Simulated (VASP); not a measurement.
# TaSe2 in VASP: single point with PBEsol+D4

Aim: the single point of TaSe2 with PBEsol+D4.

Everything below comes from runs of VASP 6.6.1. Logs are shortened: lines on timing, memory, paths and dates and some standing lists are left out, and cuts for length are marked.

### 1 The cell of the first run

The cell holds a slab with vacuum, 9 atoms: a = 6.045 Å, b = 6.045 Å, c = 21.540 Å, α = 90.00°, β = 90.00°, γ = 120.00°.

### 2 Single point, PBEsol+D4

File INCAR:

```
SYSTEM = TaSe2
ALGO     = Normal         ! electronic algorithm
DIPOL    = 0.5 0.5 0.425
EDIFF    = 1E-6           ! SCF threshold, eV
ENCUT    = 400            ! plane-wave cutoff, eV
GGA      = PS             ! functional
GGA_COMPAT= .False.      
IDIPOL   = 3            
ISIF     = 2              ! what is computed and relaxed
ISMEAR   = 0              ! smearing method
IVDW     = 13             ! dispersion correction
LASPH    = .True.         ! aspherical terms in the spheres
LCHARG   = .False.        ! write CHGCAR
LDIPOL   = .True.       
LREAL    = .False.        ! projectors in reciprocal space
LWAVE    = .False.        ! write WAVECAR
NBANDS   = 44             ! bands
NELM     = 120            ! most SCF steps
NELMDL   = -8           
PREC     = Accurate       ! precision mode
SIGMA    = 0.04           ! smearing width, eV
```

File KPOINTS:

```
k-points
0
Gamma
  6 6 1
  0 0 0
```

File POSCAR:

```
TaSe2
1.0
    0.0000000292      6.0453009027      0.0000000000
   -5.2353841699     -3.0226504261      0.0000000000
    0.0000000000      0.0000000000     21.5400000000
Se Ta
6 3
Direct
    0.3333330000      0.3333330000      0.3487782834
    1.0013065190      0.6660254973      0.3487808459
    0.6660346988      0.9981653638      0.3487875828
    0.3330333554      0.3345034765      0.5014227328
    1.0026886743      0.6664221319      0.5014308282
    0.6649852879      0.9965743252      0.5014271396
    0.6680296019      0.6654588694      0.4251635009
    0.3339209599      1.0006746236      0.4251983430
    0.9987466400      0.3313919171      0.4251907930
```

Potentials or basis: VASP PAW PBE potentials, release 64 (Se, Ta_pv).

Command:

```sh
cat potpaw_PBE.64/Se/POTCAR potpaw_PBE.64/Ta_pv/POTCAR > POTCAR
mpirun -np 1 vasp_std > vasp.out
```

OUTCAR:

```text
SYSTEM = TaSe2
   EDIFF = 1E-6
   ENCUT = 400
   GGA = PS
   ISIF = 2
   ISMEAR = 0
   IVDW = 13
   LASPH = .True.
   LREAL = .False.
   NELM = 120
   NELMDL = -8
   PREC = Accurate

 ion  position               nearest neighbor table
   1  0.333  0.333  0.349-   8 2.60   7 2.60   9 2.60
   2  0.001  0.666  0.349-   7 2.60   9 2.60   8 2.60
   3  0.666  0.998  0.349-   9 2.60   8 2.60   7 2.60
   4  0.333  0.335  0.501-   9 2.60   7 2.60   8 2.60
   5  0.003  0.666  0.501-   8 2.60   9 2.60   7 2.60
   6  0.665  0.997  0.501-   7 2.60   8 2.60   9 2.60
   7  0.668  0.665  0.425-   6 2.60   4 2.60   2 2.60   1 2.60   3 2.60   5 2.60   9 3.48   8 3.48
                             8 3.49   9 3.49   9 3.50   8 3.50
   8  0.334  0.001  0.425-   5 2.60   6 2.60   1 2.60   3 2.60   2 2.60   4 2.60   7 3.48   9 3.48
                             7 3.49   9 3.49   9 3.50   7 3.50
   9  0.999  0.331  0.425-   4 2.60   5 2.60   3 2.60   2 2.60   1 2.60   6 2.60   7 3.48   8 3.48
                             8 3.49   7 3.49   8 3.50   7 3.50

  LATTYP: Found a hexagonal cell.
 ALAT       =     6.0453009027
 C/A-ratio  =     3.5630980735

  Lattice vectors:

 A1 = (   0.0000000292,   6.0453009027,   0.0000000000)
 A2 = (  -5.2353841699,  -3.0226504261,   0.0000000000)
 A3 = (   0.0000000000,   0.0000000000,  21.5400000000)

Analysis of symmetry for initial positions (statically):
=====================================================================
 Subroutine PRICEL returns:
 Original cell was already a primitive cell.

 Routine SETGRP: Setting up the symmetry group for a
 hexagonal supercell.

 Subroutine GETGRP returns: Found  1 space group operations
 (whereof  1 operations were pure point group operations)
 out of a pool of 24 trial point group operations.

The static configuration has the point symmetry C_1 .

Analysis of symmetry for dynamics (positions and initial velocities):
=====================================================================
 Subroutine PRICEL returns:
 Original cell was already a primitive cell.

 Routine SETGRP: Setting up the symmetry group for a
 hexagonal supercell.

 Subroutine GETGRP returns: Found  1 space group operations
 (whereof  1 operations were pure point group operations)
 out of a pool of 24 trial point group operations.

The dynamic configuration has the point symmetry C_1 .

 Subroutine INISYM returns: Found  1 space group operations
 (whereof  1 operations are pure point group operations),
 and found     1 'primitive' translations

----------------------------------------------------------------------------------------

                                     Primitive cell

  volume of cell :     681.7296

  direct lattice vectors                    reciprocal lattice vectors
     0.000000029  6.045300903  0.000000000    -0.095503975  0.165417738  0.000000000
    -5.235384170 -3.022650426  0.000000000    -0.191007951  0.000000001  0.000000000
     0.000000000  0.000000000 21.540000000     0.000000000  0.000000000  0.046425255

  length of vectors
     6.045300903  6.045300903 21.540000000     0.191007951  0.191007951  0.046425255

  position of ions in fractional coordinates (direct lattice)
     0.333333000  0.333333000  0.348778283
     0.001306519  0.666025497  0.348780846
     0.666034699  0.998165364  0.348787583
     0.333033355  0.334503476  0.501422733
     0.002688674  0.666422132  0.501430828
     0.664985288  0.996574325  0.501427140
     0.668029602  0.665458869  0.425163501
     0.333920960  0.000674624  0.425198343
     0.998746640  0.331391917  0.425190793

  ion indices of the primitive-cell ions
   primitive index   ion index
                 1           1
                 2           2
                 3           3
                 4           4
                 5           5
                 6           6
                 7           7
                 8           8
                 9           9

----------------------------------------------------------------------------------------

 KPOINTS: k-points

Automatic generation of k-mesh.
 Grid dimensions read from file:
 generate k-points for:    6    6    1

 Generating k-lattice:

  Cartesian coordinates                     Fractional coordinates (reciprocal lattice)
    -0.015917329  0.027569623  0.000000000     0.166666667  0.000000000  0.000000000
    -0.031834658  0.000000000  0.000000000    -0.000000000  0.166666667  0.000000000
     0.000000000  0.000000000  0.046425255     0.000000000  0.000000000  1.000000000

  Length of vectors
     0.031834658  0.031834658  0.046425255

  Shift w.r.t. Gamma in fractional coordinates (k-lattice)
     0.000000000  0.000000000  0.000000000

 Subroutine IBZKPT returns following result:
 ===========================================

 Found     20 irreducible k-points:

 Following reciprocal coordinates:
            Coordinates               Weight
  0.000000  0.000000  0.000000      1.000000
  0.166667  0.000000  0.000000      2.000000
 -0.000000  0.166667  0.000000      2.000000
 -0.166667  0.166667  0.000000      2.000000
  0.333333  0.000000  0.000000      2.000000
 -0.000000  0.333333  0.000000      2.000000
[... 12 lines left out ...]
  0.500000 -0.166667  0.000000      2.000000
  0.333333  0.333333  0.000000      2.000000
   k-points           NKPTS =     20   k-points in BZ     NKDIM =     20   number of bands    NBANDS=     44
   number of dos      NEDOS =    301   number of ions     NIONS =      9
   total plane-waves  NPLWV = 230400
   dimension x,y,z NGX =    40 NGY =   40 NGZ =  144
   dimension x,y,z NGXF=    80 NGYF=   80 NGZF=  288
   ions per type =               6   3
   NGX,Y,Z   is equivalent  to a cutoff of  11.00, 11.00, 11.11 a.u.
   NGXF,Y,Z  is equivalent  to a cutoff of  22.00, 22.00, 22.23 a.u.
 SYSTEM =  TaSe2
   PREC   = accura    normal or accurate (medium, high low for compatibility)
   ISTART =      0    job   : 0-new  1-cont  2-samecut
   ICHARG =      2    charge: 1-file 2-atom 10-const
   ISPIN  =      1    spin polarized calculation?
   LNONCOLLINEAR =      F non collinear calculations
   LSORBIT =      F    spin-orbit coupling
   LASPH  =      T    aspherical Exc in radial PAW
   ENCUT  =  400.0 eV  29.40 Ry    5.42 a.u.   9.86  9.86 35.13*2*pi/ulx,y,z
   NELM   =    120;   NELMIN=  2; NELMDL= -8     # of ELM steps
   EDIFF  = 0.1E-05   stopping-criterion for ELM
   LREAL  =      F    real-space projection
   EDIFFG = 0.1E-04   stopping-criterion for IOM
   NSW    =      0    number of steps for IOM
   IBRION =     -1    ionic relax: 0-MD 1-quasi-New 2-CG
   NFREE  =      0    steps in history (QN), initial steepest desc. (CG)
   ISIF   =      2    stress and relaxation
   ISYM   =      2    0-nonsym 1-usesym 2-fastsym
   POTIM  = 0.5000    time-step for ionic-motion
   TEBEG  =    0.0;   TEEND  =   0.0 temperature during run
   PSTRESS=    0.0 pullay stress
   NELECT =      69.0000    total number of electrons
   NUPDOWN=      -1.0000    fix difference up-down
   EMIN   =  10.00;   EMAX   =-10.00  energy-range for DOS
   EFERMI =   0.00;   METHOD = LEGACY
   ISMEAR =     0;   SIGMA  =   0.04  broadening in eV -4-tet -1-fermi 0-gaus
   EFERMI_NEDOS =   21; number of points for ismear=-14 and -15
   IALGO  =     38    algorithm
   IMIX   =      4    mixing-type and parameters
     AMIX     =   0.40;   BMIX     =  1.00
     AMIX_MAG =   1.60;   BMIX_MAG =  1.00
  volume/ion in A,a.u.               =      75.75       511.17
  Fermi-wavevector in a.u.,A,eV,Ry     =   0.762934  1.441737  7.919526  0.582069
  Thomas-Fermi vector in A             =   1.862505
   LORBIT       =      0    0 simple, 1 ext, 2 COOP (PROOUT), +10 PAW based schemes
   GGA     = PS    functional components
   LHFCALC =     F    Hartree Fock is set to
   AEXX    =    0.0000 exact exchange contribution
   IVDW    =    13    specifies the selected vdW correction
   LEPSILON=     F    determine dielectric tensor
   LRPA    =     F    only Hartree local field effects (RPA)
 non-spin polarized calculation
 Gauss-broadening in eV      SIGMA  =   0.04
  energy-cutoff  :      400.00
  volume of cell :      681.73
 maximum number of plane-waves:     12391
   NGX = 19   NGY = 19   NGZ = 71

 dipolmoment           0.000000      0.000000      0.000010 electrons x Angstroem

 number of electron      69.0000009 magnetization

 dipolmoment           0.000000      0.000000     -0.000995 electrons x Angstroem

 Free energy of the ion-electron system (eV)
  ---------------------------------------------------
  ext. energy  EPLUGINS =         0.00000000
  ---------------------------------------------------
  free energy    TOTEN  =       -67.91653954 eV

  energy without entropy =      -67.90321652  energy(sigma->0) =      -67.90987803

 E-fermi :  -2.7780     XC(G=0):  -3.5002

 val. band max:       -2.7983034110   @ k =  -0.0000   0.3333   0.0000
 cond. band min:      -2.7585607083   @ k =  -0.0000   0.3333   0.0000
 fundamental gap:      0.0397427027
 Fermi energy:        -2.7779715491

 k-point     1 :       0.0000    0.0000    0.0000
  band No.  band energies     occupation
      1     -37.4503      2.00000
      2     -37.4503      2.00000
      3     -37.4297      2.00000
      4     -37.4207      2.00000
      5     -37.3425      2.00000
      6     -37.3092      2.00000
[... 36 lines left out ...]
     43       1.0411      0.00000
     44       1.2082      0.00000

 k-point     2 :       0.1667    0.0000    0.0000
  band No.  band energies     occupation
      1     -37.4688      2.00000
      2     -37.4606      2.00000
      3     -37.4045      2.00000
      4     -37.3971      2.00000
      5     -37.3393      2.00000
      6     -37.3255      2.00000
[... 838 lines left out ...]
 k-point    20 :       0.3333    0.3333    0.0000
  band No.  band energies     occupation
      1     -37.4536      2.00000
      2     -37.4472      2.00000
      3     -37.4446      2.00000
      4     -37.3463      2.00000
      5     -37.3433      2.00000
      6     -37.3354      2.00000
[... 36 lines left out ...]
     43       0.8561      0.00000
     44       0.8770      0.00000

------------------------ aborting loop because EDIFF is reached ----------------------------------------

 vacuum level on the upper side and lower side of the slab       (xc-potential included)        -0.114        -0.111

  DFT-D4 for vdW energy calculation

  Edisp (eV):   -1.20127

  FORCE on cell =-STRESS in cart. coord.  units (eV):
  Direction    XX          YY          ZZ          XY          YZ          ZX
  --------------------------------------------------------------------------------------
  -------------------------------------------------------------------------------------
  Total      -6.30120    -6.30105     0.61099     0.00016    -0.00225    -0.00098
  in kB     -14.80887   -14.80852     1.43592     0.00038    -0.00530    -0.00231
  external pressure =       -9.39 kB  Pullay stress =        0.00 kB

 VOLUME and BASIS-vectors are now :
 -----------------------------------------------------------------------------
  energy-cutoff  :      400.00
  volume of cell :      681.73
      direct lattice vectors                 reciprocal lattice vectors
     0.000000029  6.045300903  0.000000000    -0.095503975  0.165417738  0.000000000
    -5.235384170 -3.022650426  0.000000000    -0.191007951  0.000000001  0.000000000
     0.000000000  0.000000000 21.540000000     0.000000000  0.000000000  0.046425255

 POSITION                                       TOTAL-FORCE (eV/Angst)
 -----------------------------------------------------------------------------------
     -1.74513      1.00755      7.51268         0.007303      0.002685     -0.053325
     -3.48690     -2.00526      7.51274        -0.002357     -0.007180     -0.053550
     -5.22578      1.00928      7.51288        -0.004860      0.005242     -0.054336
     -1.75125      1.00220     10.80065         0.063491      0.056286      0.088080
     -3.48898     -1.99811     10.80082         0.018405     -0.080151      0.086278
     -5.21745      1.00774     10.80074        -0.082439      0.023232      0.086522
     -3.48393      2.02699      9.15802         0.000063      0.004076     -0.032439
     -0.00353      2.01661      9.15877        -0.003886     -0.000322     -0.034168
     -1.73496      5.03604      9.15861         0.004279     -0.003869     -0.033062
 -----------------------------------------------------------------------------------
    total drift:                                0.000064      0.000064      0.000480

  FREE ENERGIE OF THE ION-ELECTRON SYSTEM (eV)
  ---------------------------------------------------
  free  energy   TOTEN  =       -69.1178115020 eV

  energy  without entropy=      -69.1044884813  energy(sigma->0) =      -69.11114999

 vacuum level on the upper side and lower side of the slab         2.651         2.655
```

It took 20 min on 1 thread of Oxide Virtual Turin-like, shared host; peak memory 0.64 GiB.

Results:

| Property | Result |
| --- | --- |
| Free energy | -69.1178 eV |
| Largest force | 0.122 eV/Å |
| Band gap on the k mesh | zero (an odd number of electrons rules out a gap without spin polarisation) |
| Dispersion energy per atom | -0.133 eV |

Forces on the atoms (eV/Å):
```
Se   0.007  0.003 -0.053
Se  -0.002 -0.007 -0.054
Se  -0.005  0.005 -0.054
Se   0.063  0.056  0.088
Se   0.018 -0.080  0.086
Se  -0.082  0.023  0.087
Ta   0.000  0.004 -0.032
Ta  -0.004  0.000 -0.034
Ta   0.004 -0.004 -0.033
```

Caveat: the PAW data sets were made with another functional, which shifts forces and pressure a little; spin-orbit coupling is left out, which moves the levels of the heavy elements; an odd number of electrons without spin polarisation forces a metal; a magnetic or distorted state may lie lower.

The gap in the log of VASP goes by the Fermi energy; the results here count the filled bands.